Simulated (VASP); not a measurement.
Input of a VASP 6.6.1 run:

The input INCAR:

```
SYSTEM = Nd2Y2Cl
PREC     = Accurate       ! precision mode
ENCUT    = 500            ! plane-wave cutoff, eV
EDIFF    = 1E-7           ! SCF threshold, eV
ISMEAR   = 0              ! smearing method
SIGMA    = 0.2            ! smearing width, eV
LREAL    = .False.        ! projectors in reciprocal space
LASPH    = .True.         ! aspherical terms in the spheres
NELM     = 200            ! most SCF steps
ALGO     = Normal         ! electronic algorithm
ISIF     = 3              ! what is computed and relaxed
LWAVE    = .False.        ! write WAVECAR
LCHARG   = .False.        ! write CHGCAR
GGA      = PE             ! functional
IBRION   = 2              ! ionic algorithm
NSW      = 36             ! ionic steps
EDIFFG   = -0.08          ! ionic threshold
GGA_COMPAT= .False.      
NELMIN   = 4            
LMAXMIX  = 6              ! l up to which the mixer works
```

File KPOINTS:

```
Automatic mesh
0
Gamma
  5 5 5
  0 0 0
```

POSCAR

```
Nd2Y2Cl
1.0
   -2.3798888100      2.3798888100      5.6230034900
    2.3798888100     -2.3798888100      5.6230034900
    2.3798888100      2.3798888100     -5.6230034900
Nd Y Cl
2 2 1
Direct
    0.3750000000      0.3750000000      0.0000000000
    0.6250000000      0.6250000000      0.0000000000
    0.7500000000      0.2500000000      0.5000000000
    0.2500000000      0.7500000000      0.5000000000
    0.0000000000      0.0000000000      0.0000000000
```

Potentials or basis: VASP PAW PBE potentials, release 64 (Nd_3, Y_sv, Cl), 4f in core.

Run with:

```console
$ cat potpaw_PBE.64/Nd_3/POTCAR potpaw_PBE.64/Y_sv/POTCAR potpaw_PBE.64/Cl/POTCAR > POTCAR
$ mpirun -np 1 vasp_std > vasp.out
```

**Question.** What does it give for the band gap on the k mesh?

**Answer.** Zero (an odd number of electrons rules out a gap without spin polarisation).

**Question.** Estimate the relaxed cell.

**Answer.** a = 9.896 Å, b = 9.896 Å, c = 9.896 Å, α = 155.26°, β = 155.26°, γ = 35.27°.

**Question.** What does it give for the space group after relaxing (to 0.1 Å)?

**Answer.** I4/mmm (No. 139).

**Question.** What does it give for the relaxed volume?

**Answer.** 33.91 Å³/atom.

Forces in eV/Å, atoms in the order of the input:
```
Nd   0.000  0.000 -0.028
Nd   0.000  0.000  0.028
Y    0.000  0.000  0.000
Y    0.000  0.000  0.000
Cl   0.000  0.000  0.000
```

Caveat: the volume moved by over 15 % at a fixed basis, so the end points are rough; the highest band is partly filled, so the run has too few bands; spin-orbit coupling is left out, which moves the levels of the heavy elements; the 4f electrons are frozen in the core, so they carry no moment and show no levels; the run has no spin polarisation. Spin polarisation is off, so any magnetic state and its effect on volume and gap are missing.

Cost: the PBE cell relaxation behind this (5 atoms in its input) took 23 min on one MPI rank of Intel Xeon 6975P-C (Granite Rapids). The host was shared with other jobs, which can slow a run.
